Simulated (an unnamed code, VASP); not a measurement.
One calculation of Ge, two programs

```xyz
3
Lattice="4.5947 0.0000 0.0000 -2.2974 3.9792 0.0000 0.0000 0.0000 2.5961" Properties=species:S:1:pos:R:3 pbc="T T T"
Ge    4.5947    0.0000    2.5961
Ge    0.0000    2.6528    1.2980
Ge    2.2974    1.3264    1.2980
```

Alike in both runs: task single point; functional LDA; k mesh 9 × 9 × 13; occupations fermi-dirac, width 0.1 eV; no spin polarisation.

|  | VASP | unnamed code |
| --- | --- | --- |
| version | VASP 6.6.1 | unnamed code |
| potentials or method | VASP PAW LDA potentials, release 64 (Ge_d), cutoff 520 eV | plane waves (420 eV) with PAW, scalar-relativistic |
| valence electrons in the cell | 42 | 42 |

```csv
,VASP,unnamed code,unnamed code less VASP
pressure (GPa),13.5,13.3,-0.23
"traceless stress, the component that is largest in VASP (GPa)",5.89,5.88,-0.009
```

LDA's correlation is that of Perdew and Zunger in VASP and of Perdew and Wang (1992) in the unnamed code.

Run times:

- unnamed code: 3.5 s of wall time on 2 threads of an Arm Neoverse V1.

Each run was timed once on a shared host, so it is rough. A run may also have computed things that aren't shown. The unnamed code was a development build. These times show the scale of the cost.
